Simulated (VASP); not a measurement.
WC, 2 atoms in the cell. It takes space group P-6m2 (No. 187, hexagonal). Conventional cell: a = 2.901 Å, b = 2.901 Å, c = 2.829 Å, α = 90.00°, β = 90.00°, γ = 120.00°. Within 3.0 Å of W (site symmetry -6m2) lie 6 C at 2.19 Å and 8 W at 2.83 to 2.90 Å. Within 3.0 Å of C (site symmetry -6m2) lie 6 W at 2.19 Å and 8 C at 2.83 to 2.90 Å. 

* Program: VASP 6.6.1
* Task: electric field gradients
* Functional: PBE
* Potentials or basis: VASP PAW PBE potentials, release 64 (W_sv, C_h)
* Cutoff: 1000 eV
* k mesh: 14 × 14 × 13
* Occupations: fermi-dirac, width 0.05 eV
* Spin: no spin polarisation
* Dipole correction: no
* Further INCAR settings: ALGO = Normal; EDIFF = 1e-08; NBANDS = 16

Potentials or basis: VASP PAW PBE potentials, release 64 (W_sv, C_h).

Command:

```sh
$ cat potpaw_PBE.64/W_sv/POTCAR potpaw_PBE.64/C_h/POTCAR > POTCAR
$ mpirun -np 1 vasp_std > vasp.out
```

Hardware: 1 thread of Intel(R) Xeon(R) 6975P-C (Granite Rapids) (shared host).

How long does it take, and how much memory?

Run time: 2.2 min on 1 thread of Intel(R) Xeon(R) 6975P-C (Granite Rapids), with other jobs on the host, peak memory 0.28 GiB. Counts: scf iterations 15, k points 168.
